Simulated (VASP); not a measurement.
Here is a VASP 6.6.1 calculation.

Contents of INCAR:

```
SYSTEM = Ge
ALGO     = Normal         ! electronic algorithm
EDIFF    = 1E-6           ! SCF threshold, eV
ENCUT    = 500            ! plane-wave cutoff, eV
GGA_COMPAT= .False.      
ISIF     = 2              ! what is computed and relaxed
ISMEAR   = -1             ! smearing method
LASPH    = .True.         ! aspherical terms in the spheres
LCHARG   = .True.         ! write CHGCAR
LELF     = .True.         ! ELF
LREAL    = .False.        ! projectors in reciprocal space
LVHAR    = .True.       
LWAVE    = .False.        ! write WAVECAR
NBANDS   = 21             ! bands
NELM     = 120            ! most SCF steps
PREC     = Accurate       ! precision mode
SIGMA    = 0.1            ! smearing width, eV
```

Contents of KPOINTS:

```
k-points
0
Gamma
  5 5 3
  0 0 0
```

Contents of POSCAR:

```
Ge
1.0
    1.4880529300     -2.5946896100      0.0000000000
    1.4880529300      2.5946896100      0.0000000000
    0.0000000000      0.0000000000      4.7275957900
Ge
2
Direct
    0.6665533705      0.3334466295      0.2500000005
    0.3334466295      0.6665533705      0.7499999995
```

Potentials or basis: VASP PAW LDA potentials, release 64 (Ge_d).

Launch:

```sh
$ cat potpaw_LDA.64/Ge_d/POTCAR > POTCAR
$ mpirun -np 1 vasp_std > vasp.out
```

Question: What does it give for the largest force?

Answer: 0.011 eV/Å.

Question: Predict the pressure.

Answer: -0.4 GPa.

Stress tensor (GPa, compression positive):
```
-2.03  0.00  0.00
 0.00 -2.47  0.00
 0.00  0.00  3.23
```

Caveat: the k points lie up to 0.49 Å⁻¹ apart, too coarse for converged energies and pressures of a metal.

Time and hardware: the LDA single point behind this (2 atoms in its input) needed 8.6 s of wall time on one MPI rank of Intel Xeon 8481C. The host was shared with other jobs.
